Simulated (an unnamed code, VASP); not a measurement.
## One calculation of ZrS, two programs

```
Zr S
1.0
     0.00000    2.48805    2.48805
     2.48805    0.00000    2.48805
     2.48805    2.48805    0.00000
Zr S
1 1
Direct
  0.00000 0.00000 0.00000
  0.50000 0.50000 0.50000
```

Alike in both runs: task single point; functional PBEsol; k mesh 16 × 16 × 16; occupations gaussian, width 0.15 eV; no spin polarisation.

|  | VASP | unnamed code |
| --- | --- | --- |
| version | VASP 6.6.1 | unnamed code |
| potentials or method | VASP PAW PBE potentials, release 64 (Zr_sv, S) | scalar-relativistic, plane waves, PAW |
| plane-wave cutoff (eV) | 520 | 420 |
| valence electrons in the cell | 18 | 18 |

The unnamed code gave:

```
gap on the k mesh at the Fermi level (eV) : none
pressure (GPa)                            : 21.3
```

Q: What did VASP give for the same quantities?

A: gap on the k mesh at the Fermi level (eV): none; pressure (GPa): 21.6.

VASP's potentials were made for PBE, not for PBEsol, and the unnamed code warns of the same on its side. A gap of «none» marks a metal or a gap that the smearing closes.

Time and hardware:

- unnamed code: 8.5 s of wall time on 1 thread of an Arm Neoverse N1, started by `dft run input.yaml --threads 1 --pin off --max-ram 2048MiB --backend cpu --events-out ev --progress --plain --runs-dir out`.

Each run was timed once on a host shared with other jobs, which can slow it. A time includes anything else that the run computed. The unnamed code was a development build. These times show the scale of the cost.
